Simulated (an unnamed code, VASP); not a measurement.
**One calculation of ZrSe2, two programs**

POSCAR

```
ZrSe2
1.0
    3.8494075261      0.0000000000      0.0000000000
   -1.9247037631      3.3336847071      0.0000000000
    0.0000000000      0.0000000000     30.8140443112
Zr Se
1 2
Direct
    0.0000000000      0.0000000000      0.2920746108
    0.3333333333      0.6666666667      0.3421423590
    0.6666666667      0.3333333333      0.2420068626
```

INCAR.step1

```
SYSTEM = ZrSe2
PREC     = Accurate       ! precision mode
ENCUT    = 400            ! plane-wave cutoff, eV
EDIFF    = 1E-5           ! SCF threshold, eV
ISMEAR   = 0              ! smearing method
SIGMA    = 0.01           ! smearing width, eV
LREAL    = .False.        ! projectors in reciprocal space
LASPH    = .True.         ! aspherical terms in the spheres
NELM     = 120            ! most SCF steps
ALGO     = Normal         ! electronic algorithm
ISIF     = 2              ! what is computed and relaxed
LWAVE    = .True.         ! write WAVECAR
LCHARG   = .False.        ! write CHGCAR
LDIPOL   = .True.       
IDIPOL   = 3            
DIPOL    = 0.5 0.5 0.292
GGA      = PE             ! functional
NBANDS   = 19             ! bands
GGA_COMPAT= .False.      
NELMDL   = -8
```

The input INCAR.step2:

```
SYSTEM = ZrSe2
PREC     = Accurate       ! precision mode
ENCUT    = 400            ! plane-wave cutoff, eV
EDIFF    = 1E-6           ! SCF threshold, eV
ISMEAR   = 0              ! smearing method
SIGMA    = 0.01           ! smearing width, eV
LREAL    = .False.        ! projectors in reciprocal space
LASPH    = .True.         ! aspherical terms in the spheres
NELM     = 120            ! most SCF steps
ALGO     = Normal         ! electronic algorithm
ISIF     = 2              ! what is computed and relaxed
LWAVE    = .False.        ! write WAVECAR
LCHARG   = .False.        ! write CHGCAR
LDIPOL   = .True.       
IDIPOL   = 3            
DIPOL    = 0.5 0.5 0.292
GGA      = PE             ! functional
LHFCALC  = .True.         ! exact exchange
HFSCREEN = 0.2079         ! screening, 1/A
PRECFOCK = Normal       
ISTART   = 1            
NBANDS   = 19             ! bands
GGA_COMPAT= .False.
```

File KPOINTS:

```
Automatic mesh
0
Gamma
  6 6 1
  0 0 0
```

Input for the unnamed code:

```yaml
crystal:
  lattice:
    - [3.8494075261, 0.0, 0.0]
    - [-1.9247037631, 3.3336847071, 0.0]
    - [0.0, 0.0, 30.8140443112]
  atoms:
    - { symbol: Zr, position: [0.0, 0.0, 0.2920746108] }
    - { symbol: Se, position: [0.3333333333, 0.6666666667, 0.342142359] }
    - { symbol: Se, position: [0.6666666667, 0.3333333333, 0.2420068626] }
  periodic: [true, true, false]
kpoints:
  mp_grid: { grid: [6, 6, 1] }
  band_path:
    path:
      - [0.0, 0.0, 0.0]
      - [0.5, 0.0, 0.0]
      - [0.3333333333, 0.3333333333, 0.0]
      - [0.0, 0.5, 0.0]
    npoints: 1
hamiltonian:
  xc: hse06
scf:
  occupations: { method: fixed }
  n_extra_bands: 4
output:
  forces: true
  stress: true
  eigenvalues: true
```

Change from the starting cell: hydrostatic strain +1.0%.

Alike in both runs: task single point; functional HSE06; k mesh 6 × 6 × 1; no spin polarisation.

|  | VASP | unnamed code |
| --- | --- | --- |
| version | VASP 6.6.1 | unnamed code |
| potentials or method | VASP PAW PBE potentials, release 64 (Zr_sv, Se) | plane waves, PAW |
| plane-wave cutoff (eV) | 400 | 420 |
| occupations | gaussian, width 0.01 eV | fixed |
| valence electrons in the cell | 24 | 44 |

VASP gave:

```
gap on the k mesh at the Fermi level (eV) : 1.40
rms of the force components (eV/Å)        : 0.041
```

Q: Estimate the unnamed code's values.

A: gap on the k mesh at the Fermi level (eV): 1.38; rms of the force components (eV/Å): 0.033.

Atom by atom the forces differ by 0.008 eV/Å (rms over components). VASP's potentials hold 24 valence electrons a cell and the unnamed code's 44, so a difference there can come from the potentials and not from the codes. The unnamed code's warnings: stress exchange threshold loose, stress scf threshold loose.

Cost of the runs:

- unnamed code: 39 s of wall time on 1 NVIDIA H100 GPU, with 2 threads of an AMD EPYC 7R13 (Zen 3).

Each time is that of a single run on a shared host, so it is rough. A time includes anything else that the run computed. The unnamed code was a development build.
